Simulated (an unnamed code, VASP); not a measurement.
**Mn: VASP beside the unnamed code**

```xyz
2
Lattice="0.0000 2.5126 2.5126 2.5126 0.0000 2.5126 2.5126 2.5126 0.0000" Properties=species:S:1:pos:R:3 pbc="T T T"
Mn    0.6281    0.6281    0.6281
Mn    4.3970    4.3970    4.3970
```

Alike in both runs: task relaxation of cell and atoms; functional RPBE; k mesh 11 × 11 × 11; occupations fermi-dirac, width 0.05 eV; collinear spin.

|  | VASP | unnamed code |
| --- | --- | --- |
| version | VASP 6.6.1 | unnamed code |
| potentials or method | VASP PAW PBE potentials, release 64 (Mn_sv) | plane waves (420 eV) with PAW, scalar-relativistic |
| plane-wave cutoff (eV) | 680 | 420 |
| valence electrons in the cell | 30 | 30 |

```tsv
	VASP	unnamed code	unnamed code less VASP
net moment per atom (μB)	0.00	0.00	0.000
size of the moment on the site where the two differ most (μB)	2.53	2.62	+0.093
relaxed volume (Å³/atom)	18.02	18.68	+0.651
relaxed length of the cell vector where the two differ most in proportion (Å)	3.708	3.752	+0.0441
```

VASP's potentials were made for PBE, not for RPBE. Site moments also hang on the region over which each program counts them.
